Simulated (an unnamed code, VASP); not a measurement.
**Si in VASP and in the unnamed code**

```
Si
1.0
    -3.46215    3.46215    3.32574
     3.46215   -3.46215    3.32574
     3.46215    3.46215   -3.32574
Si
8
Direct
  0.20285 0.20285 0.20285
  0.50000 0.00000 0.29715
  0.29715 0.50000 0.00000
  0.00000 0.29715 0.50000
  0.79715 0.79715 0.79715
  0.50000 0.00000 0.70285
  0.70285 0.50000 0.00000
  0.00000 0.70285 0.50000
```

Alike in both runs: task single point; functional PBE; k mesh 10 × 10 × 10; occupations gaussian, width 0.15 eV; no spin polarisation.

|  | VASP | unnamed code |
| --- | --- | --- |
| version | VASP 6.6.1 | unnamed code |
| potentials or method | VASP PAW PBE potentials, release 64 (Si) | scalar-relativistic, plane waves, PAW |
| plane-wave cutoff (eV) | 520 | 420 |
| valence electrons in the cell | 32 | 32 |

```tsv
	VASP	unnamed code	unnamed code less VASP
gap on the k mesh at the Fermi level (eV)	none	none	-
pressure (GPa)	-6.2	-6.1	+0.05
traceless stress, the component that is largest in VASP (GPa)	3.36	3.35	-0.005
rms of the force components (eV/Å)	0.193	0.193	-0.0003
```

Atom by atom the forces differ by 0.000 eV/Å (rms over components). A gap of «none» marks a metal or a gap that the smearing closes. With one functional, cell and mesh, what is left measures potentials, basis and numerics.

Time and hardware:

- unnamed code: 9 s of wall time on 4 threads of an Intel Xeon Platinum 8488C (Sapphire Rapids), started by `dft run input.yaml --threads 4 --pin off --max-ram 8192MiB --backend cpu --events-out ev --progress --plain --runs-dir out`.

Each run was timed once on a shared host, so it is rough. A run may also have computed things that aren't shown. The unnamed code was a development build.
